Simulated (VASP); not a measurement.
SiSeS, a slab with vacuum:

```
CELL_PARAMETERS angstrom
3.39239 0.00000 0.00000
-1.69620 2.93790 0.00000
0.00000 0.00000 29.17166
ATOMIC_POSITIONS crystal
Si 0.00000 0.00000 0.31020
S 0.33333 0.66667 0.35447
Se 0.66667 0.33333 0.26089
```

Base run:

* Program: VASP 6.6.1
* Functional: LDA
* Potentials or basis: VASP PAW LDA potentials, release 64 (Si, S, Se)
* Cutoff: 520 eV
* k mesh: 12 × 12 × 1
* Occupations: gaussian, width 0.01 eV
* Spin: no spin polarisation

Its results: band gap on the k mesh 0.63 eV (least direct gap 1.34 eV); largest force 0.128 eV/Å.

**Question.** The run is repeated on the same cell with these changes: functional from LDA to r2SCAN; potentials or basis from VASP PAW LDA potentials, release 64 (Si, S, Se) to VASP PAW PBE potentials, release 64 (Si, S, Se). What comes out?

**Answer.** Band gap on the k mesh 1.06 eV (least direct gap 1.81 eV); largest force 0.025 eV/Å.

Caveats: the PAW data sets were made with another functional, which shifts forces and pressure a little (at least some runs).

A k mesh can miss the band edges.

Wall-clock times with 3 atoms in the input: LDA single point, 74 s; r2SCAN single point, 6 min. They ran on one MPI rank of Intel Xeon 6975P-C (Granite Rapids). Launch command: `mpirun -np 1 vasp_std > vasp.out`. This isn't a like-for-like benchmark. The hosts were shared, so the times are rough.
